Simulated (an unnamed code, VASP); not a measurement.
One calculation of Zr2Cl, two programs

INCAR

```
SYSTEM = Zr2Cl
  PREC = Accurate
  ENCUT = 520
  EDIFF = 1E-7
  ISMEAR = 0
  SIGMA = 0.1
  LREAL = .False.
  LASPH = .True.
  NELM = 100
  ALGO = Normal
  ISIF = 2
  LWAVE = .False.
  LCHARG = .False.
  GGA = PE
  NBANDS = 40
```

File KPOINTS:

```
regular mesh
0
Gamma
  4 4 4
  0 0 0
```

File POSCAR:

```
Zr2Cl
1.0
    4.0819984800      0.0000000000      0.0000000000
    0.0000000000      4.0819984800      0.0000000000
    0.0000000000      0.0000000000      6.3599281900
Zr Cl
4 2
Direct
    0.5000000000      0.5000000000      0.0000000000
    0.0000000000      0.0000000000      0.0000000000
    0.5000000000      0.0000000000      0.2999563200
    0.0000000000      0.5000000000      0.7000436800
    0.5000000000      0.0000000000      0.7130104300
    0.0000000000      0.5000000000      0.2869895700
```

Input for the unnamed code:

```yaml
crystal:
  lattice:
    - [4.08199848, 0.0, 0.0]
    - [0.0, 4.08199848, 0.0]
    - [0.0, 0.0, 6.35992819]
  atoms:
    - { symbol: Zr, position: [0.5, 0.5, 0.0] }
    - { symbol: Zr, position: [0.0, 0.0, 0.0] }
    - { symbol: Zr, position: [0.5, 0.0, 0.29995632] }
    - { symbol: Zr, position: [0.0, 0.5, 0.70004368] }
    - { symbol: Cl, position: [0.5, 0.0, 0.71301043] }
    - { symbol: Cl, position: [0.0, 0.5, 0.28698957] }
basis:
  ecutwfc: 420
kpoints:
  mp_grid: { grid: [4, 4, 4] }
hamiltonian:
  xc: pbe
scf:
  occupations: { method: gaussian, width: 0.1 }
  lower_state_search: "off"
output:
  forces: true
  stress: true
  eigenvalues: true
```

Change from the starting cell: species swapped into the Cu2As type (P4/nmm, No. 129).

Alike in both runs: task single point; functional PBE; k mesh 4 × 4 × 4; occupations gaussian, width 0.1 eV; no spin polarisation.

|  | VASP | unnamed code |
| --- | --- | --- |
| version | VASP 6.6.1 | unnamed code |
| potentials or method | VASP PAW PBE potentials, release 64 (Zr_sv, Cl) | scalar-relativistic, plane waves, PAW |
| plane-wave cutoff (eV) | 520 | 420 |
| valence electrons in the cell | 62 | 62 |

VASP gave:

* gap on the k mesh at the Fermi level (eV): none
* pressure (GPa): 24.4
* traceless stress, the component that is largest in VASP (GPa): 12.32
* rms of the force components (eV/Å): 1.353

**Question.** What did the unnamed code give for the same quantities?

**Answer.** gap on the k mesh at the Fermi level (eV): none; pressure (GPa): 24.1; traceless stress, the component that is largest in VASP (GPa): 12.29; rms of the force components (eV/Å): 1.356.

Atom by atom the forces differ by 0.005 eV/Å (rms over components). A gap of «none» marks a metal or a gap that the smearing closes.

The k mesh is coarse, so the values compare programs but aren't converged.

Run times:

|  | unnamed code | VASP |
| --- | --- | --- |
| wall time | 9.2 s | not given |
| run on | 1 thread | 1 core |
| processor | Intel Xeon at 2.5 GHz (Skylake/Cascade Lake) | Intel Xeon Platinum 8259CL (Skylake/Cascade Lake) |
| launch command | `dft run input.yaml --threads 1 --pin off --max-ram 2560MiB --backend cpu --events-out ev --progress --plain --runs-dir out` | `mpirun -np 1 vasp_std > vasp.out` |

Each run was timed once on a host shared with other jobs, which can slow it. A time includes anything else that the run computed. The unnamed code was a development build. These times show the scale of the cost.
